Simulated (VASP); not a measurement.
Input of a VASP 6.6.1 run:

Contents of INCAR:

```
  ALGO = Normal
  EDIFF = 1E-6
  ENCUT = 1340
  GGA = PS
  GGA_COMPAT = False
  ISIF = 2
  ISMEAR = 0
  LASPH = True
  LCHARG = False
  LREAL = False
  LWAVE = False
  NBANDS = 26
  NELM = 120
  PREC = Accurate
  SIGMA = 0.05
```

The input KPOINTS:

```
k-points
0
Gamma
  9 9 6
```

Contents of POSCAR:

```
ZnO
1.0
    3.1754479730      0.0000000000      0.0000000000
   -1.5877239865      2.7500186130      0.0000000000
    0.0000000000      0.0000000000      5.3992141884
Zn O
2 2
Direct
    0.3333333333      0.6666666667      0.0015754469
    0.6666666667      0.3333333333      0.5015754469
    0.3333333333      0.6666666667      0.4257754335
    0.6666666667      0.3333333333      0.9257754335
```

Potentials or basis: VASP PAW PBE potentials, release 64 (Zn, O_h).

Command:

```bash
$ cat potpaw_PBE.64/Zn/POTCAR potpaw_PBE.64/O_h/POTCAR > POTCAR
$ mpirun -np 1 vasp_std > vasp.out
```

Problem. What does it give for the pressure?

Solution. 7.6 GPa.

Problem. What does it give for the band gap on the k mesh?

Solution. 0.72 eV.

Problem. Estimate the largest force.

Solution. 0.792 eV/Å.

Forces in eV/Å, atoms in the order of the input:
```
Zn   0.000  0.000  0.792
Zn   0.000  0.000  0.792
O    0.000  0.000 -0.792
O    0.000  0.000 -0.792
```

Caveat: the stress differs along the axes, from -7 to 15 GPa; semilocal functionals underestimate gaps, and a narrow one can read as zero; the PAW data sets were made with another functional, which shifts forces and pressure a little. A k mesh can miss the band edges.

The PBEsol single point behind this (4 atoms in its input) took 3.9 min (wall time) on one MPI rank of Intel Xeon Platinum 8259CL (Skylake/Cascade Lake). The host was shared, so the time is rough.
